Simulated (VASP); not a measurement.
Here is a VASP 6.6.1 calculation.

Contents of INCAR:

```
PREC     = Accurate       # precision mode
ENCUT    = 400            # plane-wave cutoff, eV
EDIFF    = 1E-6           # SCF threshold, eV
ISMEAR   = 0              # smearing method
SIGMA    = 0.04           # smearing width, eV
LREAL    = False          # projectors in reciprocal space
LASPH    = True           # aspherical terms in the spheres
NELM     = 120            # most SCF steps
ALGO     = Normal         # electronic algorithm
ISIF     = 2              # what is computed and relaxed
LWAVE    = False          # write WAVECAR
LCHARG   = False          # write CHGCAR
LDIPOL   = True         
IDIPOL   = 3            
DIPOL    = 0.5 0.5 0.344
GGA      = PS             # functional
IVDW     = 12             # dispersion correction
NBANDS   = 27             # bands
GGA_COMPAT= False        
NELMDL   = -8
```

The input KPOINTS:

```
regular mesh
0
Gamma
  12 12 1
```

The input POSCAR:

```
InSe
1.0
    3.9499756407      0.0000000000      0.0000000000
   -1.9749878203      3.4207792491      0.0000000000
    0.0000000000      0.0000000000     30.3100000000
Se In
2 2
Direct
    0.6666666667      0.3333333333      0.2556195829
    0.6666666667      0.3333333333      0.4320224860
    0.3333333333      0.6666666667      0.2985105583
    0.3333333333      0.6666666667      0.3892731579
```

Potentials or basis: VASP PAW PBE potentials, release 64 (Se, In_d).

The run is started by

```console
$ cat potpaw_PBE.64/Se/POTCAR potpaw_PBE.64/In_d/POTCAR > POTCAR
$ mpirun -np 1 vasp_std > vasp.out
```

Problem. Estimate the largest force.

Solution. 0.057 eV/Å.

Problem. Estimate the dispersion energy per atom.

Solution. -0.209 eV.

Problem. Predict the band gap on the k mesh.

Solution. 1.83 eV, indirect (least direct gap 1.91 eV).

Forces on the atoms (eV/Å):
```
Se   0.000  0.000 -0.026
Se   0.000  0.000  0.057
In   0.000  0.000  0.010
In   0.000  0.000 -0.040
```

Caveat: the PAW data sets were made with another functional, which shifts forces and pressure a little; spin-orbit coupling is left out, which moves the levels of the heavy elements.

The PBEsol+D3(BJ) single point behind this (4 atoms in its input) took 3.6 min (wall time) on one MPI rank of AMD EPYC 9R14. The host was shared with other jobs, which can slow a run.
